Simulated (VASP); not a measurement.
# MnO (P6_3mc) in VASP: single point with PBE+U

Aim: the single point of MnO with PBE+U.

Program: VASP 6.6.1. These are calculated values, not measurements. Logs are shortened: lines on timing, memory, paths and dates and some standing lists are left out, and cuts for length are marked.

## 1. The cell of the first run

The structure is hexagonal, space group P6_3mc (No. 186). The conventional cell has a = 3.416 Å, b = 3.416 Å, c = 5.248 Å, α = 90.00°, β = 90.00°, γ = 120.00°. Mn (site symmetry 3m) has 4 O at 2.05 to 2.07 Å within 2.7 Å. Within 2.7 Å of O (site symmetry 3m) lie 4 Mn at 2.05 to 2.07 Å.

## 2. Single point, PBE+U, collinear spin, ferromagnetic start

Input file INCAR:

```
SYSTEM = MnO
ALGO = Normal ; EDIFF = 1E-6
ENCUT = 600 ; GGA = PE
GGA_COMPAT = .False. ; ISIF = 2
ISMEAR = 0 ; ISPIN = 2
LASPH = .True. ; LCHARG = .False.
LDAU = .True. ; LDAUJ = 0 0
LDAUL = 2 -1 ; LDAUPRINT = 1
LDAUTYPE = 2 ; LDAUU = 1.9 0
LMAXMIX = 4 ; LORBIT = 11
LREAL = .False. ; LWAVE = .False.
MAGMOM = 4.4 4.4 0 0 ; NBANDS = 31
NELM = 200 ; PREC = Accurate
SIGMA = 0.05
```

Input file KPOINTS:

```
k-points
0
Gamma
  10 10 6
  0 0 0
```

Input file POSCAR:

```
MnO
1.0
    3.4155102410      0.0000000000      0.0000000000
   -1.7077551205      2.9579186356      0.0000000000
    0.0000000000      0.0000000000      5.2482274908
Mn O
2 2
Direct
    0.3333333333      0.6666666667     -0.0042169619
    0.6666666667      0.3333333333      0.4957830381
    0.3333333333      0.6666666667      0.3906469619
    0.6666666667      0.3333333333      0.8906469619
```

Potentials or basis: VASP PAW PBE potentials, release 64 (Mn_pv, O).

The run is started by

```console
$ cat potpaw_PBE.64/Mn_pv/POTCAR potpaw_PBE.64/O/POTCAR > POTCAR
$ mpirun -np 1 vasp_std > vasp.out
```

OUTCAR:

```text
SYSTEM = MnO
   EDIFF = 1E-6
   ENCUT = 600
   GGA = PE
   ISIF = 2
   ISMEAR = 0
   ISPIN = 2
   LASPH = .True.
   LORBIT = 11
   LREAL = .False.
   NELM = 200
   PREC = Accurate

 ion  position               nearest neighbor table
   1  0.333  0.667  0.996-   4 2.05   4 2.05   4 2.05   3 2.07
   2  0.667  0.333  0.496-   3 2.05   3 2.05   3 2.05   4 2.07
   3  0.333  0.667  0.391-   2 2.05   2 2.05   2 2.05   1 2.07
   4  0.667  0.333  0.891-   1 2.05   1 2.05   1 2.05   2 2.07

  LATTYP: Found a hexagonal cell.
 ALAT       =     3.4155102410
 C/A-ratio  =     1.5365866651

  Lattice vectors:

 A1 = (   3.4155102410,   0.0000000000,   0.0000000000)
 A2 = (  -1.7077551205,   2.9579186356,   0.0000000000)
 A3 = (   0.0000000000,   0.0000000000,   5.2482274908)

Analysis of symmetry for initial positions (statically):
=====================================================================
 Subroutine PRICEL returns:
 Original cell was already a primitive cell.

 Routine SETGRP: Setting up the symmetry group for a
 hexagonal supercell.

 Subroutine GETGRP returns: Found 12 space group operations
 (whereof  6 operations were pure point group operations)
 out of a pool of 24 trial point group operations.

The static configuration has the point symmetry C_3v.
 The point group associated with its full space group is C_6v.

Analysis of symmetry for dynamics (positions and initial velocities):
=====================================================================
 Subroutine PRICEL returns:
 Original cell was already a primitive cell.

 Routine SETGRP: Setting up the symmetry group for a
 hexagonal supercell.

 Subroutine GETGRP returns: Found 12 space group operations
 (whereof  6 operations were pure point group operations)
 out of a pool of 24 trial point group operations.

The dynamic configuration has the point symmetry C_3v.
 The point group associated with its full space group is C_6v.

Analysis of structural, dynamic, and magnetic symmetry:
=====================================================================
 Subroutine PRICEL returns:
 Original cell was already a primitive cell.

 Routine SETGRP: Setting up the symmetry group for a
 hexagonal supercell.

 Subroutine GETGRP returns: Found 12 space group operations
 (whereof  6 operations were pure point group operations)
 out of a pool of 24 trial point group operations.

The overall configuration has the point symmetry C_3v.
 The point group associated with its full space group is C_6v.

 Subroutine INISYM returns: Found 12 space group operations
 (whereof  6 operations are pure point group operations),
 and found     1 'primitive' translations

----------------------------------------------------------------------------------------

                                     Primitive cell

  volume of cell :      53.0218

  direct lattice vectors                    reciprocal lattice vectors
     3.415510241  0.000000000  0.000000000     0.292782024  0.169037780  0.000000000
    -1.707755120  2.957918636  0.000000000     0.000000000  0.338075560  0.000000000
[... 146 lines left out ...]
spin component  2

  0.0617  0.0000 -0.0000  0.0189  0.0000
  0.0000  0.0369  0.0000  0.0000  0.0189
 -0.0000  0.0000  0.0777 -0.0000  0.0000
  0.0189  0.0000 -0.0000  0.0369 -0.0000
  0.0000  0.0189  0.0000 -0.0000  0.0617

 occupancies and eigenvectors

  o =  0.0267  v =  0.0000  0.0000  0.0000  0.0000  0.0000  0.4760  0.0002  0.0000 -0.8794 -0.0001      0.0000  0.0000  0.0000  0.0000  0.0000  0.0000  0.0000  0.0000  0.0000  0.0000
  o =  0.0267  v =  0.0000  0.0000  0.0000  0.0000  0.0000  0.0001 -0.8794 -0.0000 -0.0002  0.4760      0.0000  0.0000  0.0000  0.0000  0.0000  0.0000  0.0000  0.0000  0.0000  0.0000
  o =  0.0719  v =  0.0000  0.0000  0.0000  0.0000  0.0000  0.8794 -0.0001  0.0000  0.4760 -0.0002      0.0000  0.0000  0.0000  0.0000  0.0000  0.0000  0.0000  0.0000  0.0000  0.0000
  o =  0.0719  v =  0.0000  0.0000  0.0000  0.0000  0.0000  0.0002  0.4760 -0.0000  0.0001  0.8794      0.0000  0.0000  0.0000  0.0000  0.0000  0.0000  0.0000  0.0000  0.0000  0.0000
  o =  0.0777  v =  0.0000  0.0000  0.0000  0.0000  0.0000 -0.0000  0.0000  1.0000 -0.0000  0.0000      0.0000  0.0000  0.0000  0.0000  0.0000  0.0000  0.0000  0.0000  0.0000  0.0000
  o =  0.9388  v = -0.1737  0.0000 -0.0000 -0.9848  0.0000  0.0000  0.0000  0.0000  0.0000  0.0000      0.0000  0.0000  0.0000  0.0000  0.0000  0.0000  0.0000  0.0000  0.0000  0.0000
  o =  0.9388  v = -0.0000 -0.9848  0.0000 -0.0000 -0.1737  0.0000  0.0000  0.0000  0.0000  0.0000      0.0000  0.0000  0.0000  0.0000  0.0000  0.0000  0.0000  0.0000  0.0000  0.0000
  o =  0.9411  v =  0.9848 -0.0001 -0.0000 -0.1737  0.0003  0.0000  0.0000  0.0000  0.0000  0.0000      0.0000  0.0000  0.0000  0.0000  0.0000  0.0000  0.0000  0.0000  0.0000  0.0000
  o =  0.9411  v =  0.0003  0.1737  0.0000 -0.0001 -0.9848  0.0000  0.0000  0.0000  0.0000  0.0000      0.0000  0.0000  0.0000  0.0000  0.0000  0.0000  0.0000  0.0000  0.0000  0.0000
  o =  0.9418  v =  0.0000  0.0000 -1.0000 -0.0000 -0.0000  0.0000  0.0000  0.0000  0.0000  0.0000      0.0000  0.0000  0.0000  0.0000  0.0000  0.0000  0.0000  0.0000  0.0000  0.0000

atom =   2  type =  1  l = 2

 onsite density matrix

spin component  1

  0.9410  0.0000 -0.0000  0.0004 -0.0000
  0.0000  0.9388  0.0000  0.0000  0.0004
 -0.0000  0.0000  0.9418 -0.0000  0.0000
  0.0004  0.0000 -0.0000  0.9388 -0.0000
 -0.0000  0.0004  0.0000 -0.0000  0.9410

spin component  2

  0.0617  0.0000 -0.0000 -0.0189  0.0000
  0.0000  0.0369 -0.0000  0.0000 -0.0189
 -0.0000 -0.0000  0.0777 -0.0000  0.0000
 -0.0189  0.0000 -0.0000  0.0369  0.0000
  0.0000 -0.0189  0.0000  0.0000  0.0617

 occupancies and eigenvectors

  o =  0.0267  v =  0.0000  0.0000  0.0000  0.0000  0.0000  0.4760 -0.0002  0.0000  0.8794 -0.0001      0.0000  0.0000  0.0000  0.0000  0.0000  0.0000  0.0000  0.0000  0.0000  0.0000
  o =  0.0267  v =  0.0000  0.0000  0.0000  0.0000  0.0000 -0.0001 -0.8794  0.0000 -0.0002 -0.4760      0.0000  0.0000  0.0000  0.0000  0.0000  0.0000  0.0000  0.0000  0.0000  0.0000
  o =  0.0719  v =  0.0000  0.0000  0.0000  0.0000  0.0000  0.8794  0.0001  0.0000 -0.4760 -0.0001      0.0000  0.0000  0.0000  0.0000  0.0000  0.0000  0.0000  0.0000  0.0000  0.0000
  o =  0.0719  v =  0.0000  0.0000  0.0000  0.0000  0.0000 -0.0001  0.4760  0.0000  0.0001 -0.8794      0.0000  0.0000  0.0000  0.0000  0.0000  0.0000  0.0000  0.0000  0.0000  0.0000
  o =  0.0777  v =  0.0000  0.0000  0.0000  0.0000  0.0000 -0.0000 -0.0000  1.0000  0.0000  0.0000      0.0000  0.0000  0.0000  0.0000  0.0000  0.0000  0.0000  0.0000  0.0000  0.0000
  o =  0.9388  v =  0.1737  0.0000  0.0000 -0.9848 -0.0000  0.0000  0.0000  0.0000  0.0000  0.0000      0.0000  0.0000  0.0000  0.0000  0.0000  0.0000  0.0000  0.0000  0.0000  0.0000
  o =  0.9388  v =  0.0000 -0.9848 -0.0000 -0.0000  0.1737  0.0000  0.0000  0.0000  0.0000  0.0000      0.0000  0.0000  0.0000  0.0000  0.0000  0.0000  0.0000  0.0000  0.0000  0.0000
  o =  0.9411  v =  0.9848  0.0001 -0.0000  0.1737  0.0003  0.0000  0.0000  0.0000  0.0000  0.0000      0.0000  0.0000  0.0000  0.0000  0.0000  0.0000  0.0000  0.0000  0.0000  0.0000
  o =  0.9411  v =  0.0003 -0.1737  0.0000  0.0001 -0.9848  0.0000  0.0000  0.0000  0.0000  0.0000      0.0000  0.0000  0.0000  0.0000  0.0000  0.0000  0.0000  0.0000  0.0000  0.0000
  o =  0.9418  v =  0.0000 -0.0000 -1.0000  0.0000 -0.0000  0.0000  0.0000  0.0000  0.0000  0.0000      0.0000  0.0000  0.0000  0.0000  0.0000  0.0000  0.0000  0.0000  0.0000  0.0000

 number of electron      37.9999987 magnetization       9.9999959

 Free energy of the ion-electron system (eV)
  ---------------------------------------------------
  ext. energy  EPLUGINS =         0.00000000
  ---------------------------------------------------
  free energy    TOTEN  =       -31.74769092 eV

  energy without entropy =      -31.74753958  energy(sigma->0) =      -31.74761525

 E-fermi :   5.5789     XC(G=0): -10.5575

 val. band max:        5.5562765329   @ k =   0.0000   0.0000   0.1667
 cond. band min:       5.6092214748   @ k =   0.0000   0.0000   0.0000
 fundamental gap:      0.0529449418
 Fermi energy:         5.5788819844

 spin component 1

 k-point     1 :       0.0000    0.0000    0.0000
  band No.  band energies     occupation
      1     -44.6924      1.00000
      2     -44.6544      1.00000
      3     -44.6377      1.00000
      4     -44.6377      1.00000
      5     -44.6307      1.00000
      6     -44.6307      1.00000
[... 1625 lines left out ...]
     30      17.0906      0.00000
     31      18.6867      0.00000

 [... further k-points ...]

------------------------ aborting loop because EDIFF is reached ----------------------------------------

  FORCE on cell =-STRESS in cart. coord.  units (eV):
  Direction    XX          YY          ZZ          XY          YZ          ZX
  --------------------------------------------------------------------------------------
  -------------------------------------------------------------------------------------
  Total        2.4895103      2.4895103      2.3887752      0.0000000      0.0000000      0.0000000
  in kB       75.2263594     75.2263594     72.1824137      0.0000000      0.0000000      0.0000000
  external PRESSURE =      74.2117108 kB  Pullay stress =       0.0000000 kB

 VOLUME and BASIS-vectors are now :
 -----------------------------------------------------------------------------
  energy-cutoff  :      600.00
  volume of cell :       53.02
      direct lattice vectors                 reciprocal lattice vectors
     3.415510241  0.000000000  0.000000000     0.292782024  0.169037780  0.000000000
    -1.707755120  2.957918636  0.000000000     0.000000000  0.338075560  0.000000000
     0.000000000  0.000000000  5.248227491     0.000000000  0.000000000  0.190540521

 POSITION                                       TOTAL-FORCE (eV/Angst)
 -----------------------------------------------------------------------------------
     -0.00000      1.97195      5.22610        -0.000000      0.000000     -0.016820
      1.70776      0.98597      2.60198        -0.000000     -0.000000     -0.016820
     -0.00000      1.97195      2.05020         0.000000      0.000000      0.016820
      1.70776      0.98597      4.67432         0.000000     -0.000000      0.016820
 -----------------------------------------------------------------------------------
    total drift:                               -0.000000      0.000000      0.002234

  FREE ENERGIE OF THE ION-ELECTRON SYSTEM (eV)
  ---------------------------------------------------
  free  energy   TOTEN  =       -31.7476909160 eV

  energy  without entropy=      -31.7475395820  energy(sigma->0) =      -31.74761525

 total charge

# of ion       s       p       d       tot
------------------------------------------
    1        0.239   6.226   4.955  11.420
    2        0.239   6.226   4.955  11.420
    3        1.550   3.473   0.000   5.023
    4        1.550   3.473   0.000   5.023
--------------------------------------------------
tot          3.578  19.399   9.910  32.887

 magnetization (x)

# of ion       s       p       d       tot
------------------------------------------
    1        0.037   0.057   4.418   4.512
    2        0.037   0.057   4.418   4.512
    3        0.017   0.141   0.000   0.158
    4        0.017   0.141   0.000   0.158
--------------------------------------------------
tot          0.108   0.396   8.836   9.340
```

It took 5 min on 1 thread of Oxide Virtual Turin-like, shared host; peak memory 0.27 GiB.

Results:

| Item | Value |
| --- | --- |
| Free energy | -31.7477 eV |
| Pressure | 7.4 GPa |
| Largest force | 0.017 eV/Å |
| Band gap on the k mesh | zero (filled and empty bands overlap) |
| Net moment | 10.00 μB per cell |
| Site moments | Mn +4.51; O +0.16 μB |
| Valence electrons inside the program's atomic spheres | Mn 11.42; O 5.02 |

Forces in eV/Å, atoms in the order of the input:
```
Mn   0.000  0.000 -0.017
Mn   0.000  0.000 -0.017
O    0.000  0.000  0.017
O    0.000  0.000  0.017
```

Eigenvalues of the final occupation matrices:
| site | spin | trace | eigenvalues |
| --- | --- | --- | --- |
| site 1 d | 1 | 4.70 | 0.94 0.94 0.94 0.94 0.94 |
| site 1 d | 2 | 0.27 | 0.03 0.03 0.07 0.07 0.08 |
| site 2 d | 1 | 4.70 | 0.94 0.94 0.94 0.94 0.94 |
| site 2 d | 2 | 0.27 | 0.03 0.03 0.07 0.07 0.08 |

Caveat: the cell stands under pressure; the run started ferromagnetic, and an antiferromagnetic order may lie lower in energy.

The gap in the log of VASP goes by the Fermi energy; the results here count the filled bands.